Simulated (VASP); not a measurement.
Al3N:

```
Al N
1.0
     3.06018    0.00000    0.00000
    -1.53009    2.65019    0.00000
     0.00000    0.00000    7.02798
Al N
3 1
Direct
  0.00000 0.00000 0.99845
  0.33333 0.66667 0.36755
  0.66667 0.33333 0.66412
  0.33333 0.66667 0.09689
```

| Item | Value |
| --- | --- |
| Program | VASP 6.6.1 |
| Task | relaxation of cell and atoms |
| Functional | PBE |
| Potentials or basis | VASP PAW PBE potentials, release 64 (Al, N) |
| Cutoff | 600 eV |
| k mesh | 6 × 6 × 4 |
| Occupations | gaussian, width 0.1 eV |
| Spin | no spin polarisation |

At the start: pressure 0.4 GPa; volume 14.25 Å³/atom.

Task: Where does the relaxation end?

Result: Over 9 steps the energy falls by 15.9 meV/atom and the volume is 14.35 Å³/atom (+0.7 %); space group P3m1 (No. 156, to 0.1 Å) before and after.

Step by step:
```csv
step,energy change (eV),largest force (eV/Å),pressure (GPa),volume (Å³)
1,0.0000,0.4256,0.39,57.00
2,-0.0494,0.2895,-0.10,57.27
3,-0.0594,0.2043,-0.29,57.38
4,-0.0557,0.1830,-0.52,57.59
5,-0.0616,0.1793,-0.40,57.46
6,-0.0616,0.1795,-0.39,57.45
7,-0.0629,0.0726,0.58,57.14
8,-0.0631,0.0589,0.28,57.23
9,-0.0636,0.0380,0.03,57.41
```

Final structure:
```xyz
4
Lattice="3.0188 0.0000 0.0000 -1.5094 2.6144 0.0000 0.0000 0.0000 7.2740" Properties=species:S:1:pos:R:3 pbc="T T T"
Al    1.5094    2.6144    0.0137
Al    0.0000    1.7429    2.6282
Al    1.5094    0.8715    4.8430
N     0.0000    1.7429    0.7129
```

Caveat: the k points lie up to 0.40 Å⁻¹ apart in the final cell, too coarse for converged energies and pressures of a metal.

Time and hardware: the PBE cell relaxation behind this (4 atoms in its input) took 59 s of wall time on one MPI rank of Intel Xeon 8481C. The command was `mpirun -np 1 vasp_std > vasp.out`. The host was shared with other jobs.
